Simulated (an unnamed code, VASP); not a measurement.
**Mg3Te in VASP and in the unnamed code**

```xyz
4
Lattice="-2.1250 2.1250 5.2470 2.1250 -2.1250 5.2470 2.1250 2.1250 -5.2470" Properties=species:S:1:pos:R:3 pbc="T T T"
Te    0.0000    0.0000    0.0000
Mg    2.1250    0.0000    2.6235
Mg    0.0000    2.1250    2.6235
Mg    0.0000    0.0000    5.2470
```

Alike in both runs: task single point; functional r2SCAN; k mesh 9 × 9 × 9; occupations fermi-dirac, width 0.05 eV; no spin polarisation.

|  | VASP | unnamed code |
| --- | --- | --- |
| version | VASP 6.6.1 | unnamed code |
| potentials or method | VASP PAW PBE potentials, release 64 (Te, Mg) | unnamed-code PAW |
| plane-wave cutoff (eV) | 520 | 500 |
| valence electrons in the cell | 12 | 46 |

VASP gave:

```
gap on the k mesh at the Fermi level (eV)                     : none
pressure (GPa)                                                : -0.2
traceless stress, the component that is largest in VASP (GPa) : 0.20
```

Problem. Which values does the unnamed code return?

Solution. gap on the k mesh at the Fermi level (eV): none; pressure (GPa): 0.0; traceless stress, the component that is largest in VASP (GPa): 0.20.

VASP's potentials were made for PBE, not for r2SCAN. A gap of «none» marks a metal or a gap that the smearing closes. VASP's potentials hold 12 valence electrons a cell and the unnamed code's 46, so a difference there can come from the potentials and not from the codes.

Neither program's run includes spin-orbit coupling.

How long it took:

|  | VASP | unnamed code |
| --- | --- | --- |
| wall time | not given | 35 s |
| run on | 1 core | 2 threads |
| processor | Intel Xeon 6975P-C (Granite Rapids) | AMD EPYC 7571 |
| launch command | `mpirun -np 1 vasp_std > vasp.out` | `dft run input.yaml --threads 2 --pin off --max-ram 5632MiB --backend cpu --events-out ev --progress --plain --runs-dir out` |

Each run was timed once on a shared host, so it is rough. A time includes anything else that the run computed. The unnamed code was a development build. These times show the scale of the cost.
